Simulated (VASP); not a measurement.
Here is a VASP 6.6.1 calculation.

File INCAR:

```
PREC = Accurate
ENCUT = 400
EDIFF = 1E-6
ISMEAR = 0
SIGMA = 0.03
LREAL = False
LASPH = True
NELM = 120
ALGO = Normal
ISIF = 2
LWAVE = False
LCHARG = False
LDIPOL = True
IDIPOL = 3
DIPOL = 0.5 0.5 0.285
GGA = PS
IVDW = 12
NBANDS = 20
GGA_COMPAT = False
NELMDL = -8
```

KPOINTS

```
Automatic mesh
0
Gamma
  12 12 1
```

The input POSCAR:

```
MoS2
1.0
    3.1168840836      0.0000000000      0.0000000000
   -1.5584420418      2.6993007970      0.0000000000
    0.0000000000      0.0000000000     30.0399999981
S Mo
2 1
Direct
    0.6666666667      0.3333333333      0.2328845256
    0.6666666667      0.3333333333      0.3370222654
    0.3333333333      0.6666666667      0.2849533955
```

Potentials or basis: VASP PAW PBE potentials, release 64 (S, Mo_sv).

The run is started by

```bash
$ cat potpaw_PBE.64/S/POTCAR potpaw_PBE.64/Mo_sv/POTCAR > POTCAR
$ mpirun -np 1 vasp_std > vasp.out
```

(1) Predict the dispersion energy per atom.

(2) Predict the band gap on the k mesh.

## Answers

(1) -0.250 eV.

(2) 1.90 eV.

Run time: the PBEsol+D3(BJ) single point behind this (3 atoms in its input) took 1.9 min on one MPI rank of Intel Xeon 8481C. The host was shared, so the time is rough.
